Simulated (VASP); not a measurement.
Input of a VASP 6.6.1 run:

File INCAR:

```
PREC = Accurate
ENCUT = 600
EDIFF = 1E-6
ISMEAR = 0
SIGMA = 0.1
LREAL = False
LASPH = True
NELM = 60
ALGO = Normal
ISIF = 3
LWAVE = False
LCHARG = False
GGA = PE
IBRION = 2
NSW = 90
EDIFFG = -0.04
```

KPOINTS

```
regular mesh
0
Gamma
  6 6 4
```

The input POSCAR:

```
Au3Cl2
1.0
    4.2668175177      0.0000000000      0.0000000000
   -2.1334087589      3.6951723636      0.0000000000
    0.0000000000      0.0000000000      6.6384749704
Au Cl
3 2
Direct
    0.0000000000      0.0000000000      0.0000000000
    0.3333333333      0.6666666667      0.6450000000
    0.6666666667      0.3333333333      0.3550000000
    0.3333333333      0.6666666667      0.2450000000
    0.6666666667      0.3333333333      0.7550000000
```

Potentials or basis: VASP PAW PBE potentials, release 64 (Au, Cl).

Run with:

```console
$ cat potpaw_PBE.64/Au/POTCAR potpaw_PBE.64/Cl/POTCAR > POTCAR
$ mpirun -np 1 vasp_std > vasp.out
```

Question: Predict the relaxed cell.

Answer: a = 3.485 Å, b = 3.485 Å, c = 9.777 Å, α = 90.00°, β = 90.00°, γ = 120.00°.

Question: Predict the band gap on the k mesh.

Answer: Zero (an odd number of electrons rules out a gap without spin polarisation).

Question: Estimate the space group after relaxing (to 0.1 Å).

Answer: P-3m1 (No. 164).

Final structure:
```xyz
5
Lattice="3.4848 0.0000 0.0000 -1.7424 3.0179 0.0000 0.0000 0.0000 9.7772" Properties=species:S:1:pos:R:3 pbc="T T T"
Au   -1.7424    3.0179    0.0000
Au    0.0000    2.0119    5.8291
Au    1.7424    1.0060    3.9481
Cl    0.0000    2.0119    1.8895
Cl    1.7424    1.0060    7.8877
```

Caveat: a cell axis changed by over 15 % at a fixed basis, so the end point is rough; spin-orbit coupling is left out, which moves the levels of the heavy elements.

Time and hardware: the PBE cell relaxation behind this (5 atoms in its input) needed 49 min on one MPI rank of virtual AMD Turin. The host was shared with other jobs, which can slow a run.
